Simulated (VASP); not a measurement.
Au2S2O:

```
S Au O
1.0
    -2.23080    2.87640    4.19212
     2.23080   -2.87640    4.19212
     2.23080    2.87640   -4.19212
S Au O
2 2 1
Direct
  0.70221 0.20221 0.50000
  0.29779 0.79779 0.50000
  0.73119 0.50000 0.23119
  0.26881 0.50000 0.76881
  0.00000 0.00000 0.00000
```

The cell was generated, and may not be a known phase.

| Quantity | Value |
| --- | --- |
| Program | VASP 6.6.1 |
| Task | relaxation of cell and atoms |
| Functional | PBE |
| Potentials or basis | VASP PAW PBE potentials, release 64 (S, Au, O) |
| Cutoff | 600 eV |
| k mesh | 3 × 3 × 3 |
| Occupations | gaussian, width 0.15 eV |
| Spin | no spin polarisation |

At the start: pressure -13.4 GPa; volume 21.52 Å³/atom.

Task: Where does the relaxation end?

Result: Over 12 steps the energy falls by 512.3 meV/atom and the volume is 15.73 Å³/atom (-26.9 %); space group Immm (No. 71, to 0.1 Å) before and after.

Step by step:
| step | energy change (eV) | largest force (eV/Å) | pressure (GPa) | volume (Å³) |
| --- | --- | --- | --- | --- |
| 1 | 0.0000 | 1.2745 | -13.45 | 107.60 |
| 2 | -1.9168 | 0.7987 | -1.22 | 81.78 |
| 3 | -1.9526 | 0.5668 | 2.64 | 78.99 |
| 4 | -2.2924 | 0.7109 | 3.45 | 77.77 |
| 5 | -2.3508 | 1.1791 | 5.19 | 76.82 |
| 6 | -2.4675 | 0.2514 | -4.58 | 82.77 |
| 7 | -2.4911 | 0.4514 | -2.13 | 80.89 |
| 8 | -2.5357 | 0.2493 | -0.39 | 79.31 |
| 9 | -2.5429 | 0.2045 | 0.75 | 78.44 |
| 10 | -2.5538 | 0.1697 | -0.18 | 78.98 |
| 11 | -2.5567 | 0.1299 | -0.92 | 79.44 |
| 12 | -2.5617 | 0.0601 | 0.20 | 78.63 |

Final structure:
```
CELL_PARAMETERS angstrom
-1.71180 3.10251 3.70120
1.71180 -3.10251 3.70120
1.71180 3.10251 -3.70120
ATOMIC_POSITIONS crystal
S 0.70802 0.20802 0.50000
S 0.29198 0.79198 0.50000
Au 0.73441 0.50000 0.23441
Au 0.26559 0.50000 0.76559
O 0.00000 0.00000 0.00000
```

Caveat: the k points lie up to 0.67 Å⁻¹ apart in the final cell; the volume moved by over 15 % at a fixed basis, so the end points are rough; the relaxation stopped at a loose force limit of 0.08 eV/Å, so its end isn't a converged minimum.

The PBE cell relaxation behind this (5 atoms in its input) took 8.9 min on one MPI rank of Intel Xeon (Emerald Rapids). The command was `mpirun -np 1 vasp_std > vasp.out`. The host was shared with other jobs, which can slow a run.
